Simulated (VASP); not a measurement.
Set up this calculation in VASP 6.6.1, as the native input.

* Task: single point
* Functional: PBEsol
* Dispersion: D4
* Potentials or basis: VASP PAW PBE potentials, release 64 (Au)
* Cutoff: 500 eV
* k mesh: 8 × 8 × 8
* Occupations: gaussian, width 0.1 eV
* Spin: no spin polarisation
* Dipole correction: no
* Further INCAR settings: ALGO = Normal; EDIFF = 1e-06; NBANDS = 12

The structure of Au lies in POSCAR:

```
Au
1.0
    0.0000000000      2.0400000000      2.0400000000
    2.0400000000      0.0000000000      2.0400000000
    2.0400000000      2.0400000000      0.0000000000
Au
1
Direct
    0.0000000000      0.0000000000      0.0000000000
```

One way to write it, as run:

INCAR

```
  PREC = Accurate
  ENCUT = 500
  EDIFF = 1E-6
  ISMEAR = 0
  SIGMA = 0.1
  LREAL = False
  LASPH = True
  NELM = 120
  ALGO = Normal
  ISIF = 2
  LWAVE = False
  LCHARG = True
  GGA = PS
  IVDW = 13
  LELF = True
  LVHAR = True
  NBANDS = 12
  GGA_COMPAT = False
```

KPOINTS

```
Automatic mesh
0
Gamma
  8 8 8
```

Potentials or basis: VASP PAW PBE potentials, release 64 (Au).

Command:

```console
$ cat potpaw_PBE.64/Au/POTCAR > POTCAR
$ mpirun -np 1 vasp_std > vasp.out
```

It gave:

```yaml
Pressure: -2.4 GPa
Band_gap_on_the_k_mesh: zero (an odd number of electrons rules out a gap without spin polarisation)
Dispersion_energy_per_atom: -0.398 eV
```

Caveat: the PAW data sets were made with another functional, which shifts forces and pressure a little; spin-orbit coupling is left out, which moves the levels of the heavy elements.

Run time: 8 s on 1 thread of Intel Xeon 8481C, with other jobs on the host, peak memory 0.14 GiB.
